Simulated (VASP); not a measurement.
Set up this calculation in VASP 6.6.1, as the native input.

* Task: single point
* Functional: r2SCAN
* Dispersion: D4
* Potentials or basis: VASP PAW PBE potentials, release 64 (Hf_pv, O)
* Cutoff: 660 eV
* k mesh: 8 × 8 × 8
* Occupations: gaussian, width 0.05 eV
* Spin: no spin polarisation
* Dipole correction: no
* Further INCAR settings: ALGO = Normal; EDIFF = 1e-06; NBANDS = 18

HfO2:

```xyz
3
Lattice="0.0000 2.5575 2.5575 2.5575 0.0000 2.5575 2.5575 2.5575 0.0000" Properties=species:S:1:pos:R:3 pbc="T T T"
Hf    0.0000    0.0000    0.0000
O     1.2788    1.2788    1.2788
O     3.8363    3.8363    3.8363
```

These files were run (other wordings do the same):

POSCAR

```
HfO2
1.0
    0.0000000000      2.5575019374      2.5575019374
    2.5575019374      0.0000000000      2.5575019374
    2.5575019374      2.5575019374      0.0000000000
Hf O
1 2
Direct
    0.0000000000      0.0000000000      0.0000000000
    0.2500000000      0.2500000000      0.2500000000
    0.7500000000      0.7500000000      0.7500000000
```

INCAR.step1

```
PREC = Accurate ; ENCUT = 660
ISMEAR = 0 ; SIGMA = 0.05
LREAL = False ; LASPH = True
NELM = 120 ; NBANDS = 18
GGA = PE ; ALGO = Normal
EDIFF = 1E-5 ; LWAVE = True
LCHARG = False ; GGA_COMPAT = False
```

INCAR.step2

```
PREC = Accurate ; ENCUT = 660
EDIFF = 1E-6 ; ISMEAR = 0
SIGMA = 0.05 ; LREAL = False
LASPH = True ; NELM = 120
ALGO = Normal ; ISIF = 2
LWAVE = False ; LCHARG = False
METAGGA = R2SCAN ; LMIXTAU = True
IVDW = 13 ; VDW_S6 = 1.0
VDW_S8 = 0.6018749 ; VDW_A1 = 0.51559235
VDW_A2 = 5.77342911 ; NBANDS = 18
ISTART = 1 ; GGA_COMPAT = False
```

KPOINTS

```
regular mesh
0
Gamma
  8 8 8
```

Potentials or basis: VASP PAW PBE potentials, release 64 (Hf_pv, O).

Run with:

```bash
$ cat potpaw_PBE.64/Hf_pv/POTCAR potpaw_PBE.64/O/POTCAR > POTCAR
$ cp INCAR.step1 INCAR
$ mpirun -np 1 vasp_std > vasp.out
$ cp INCAR.step2 INCAR
$ mpirun -np 1 vasp_std > vasp.out
```

It gave:

```yaml
Pressure: -13.5 GPa
Band_gap_on_the_k_mesh: 4.22 eV
Dispersion_energy_per_atom: -0.073 eV
```

Caveat: the cell stands under tension; the PAW data sets were made with another functional, which shifts forces and pressure a little; spin-orbit coupling is left out, which moves the levels of the heavy elements.

Run time: 98 s on 1 thread of Intel Xeon 8481C, with other jobs on the host, peak memory 0.19 GiB.
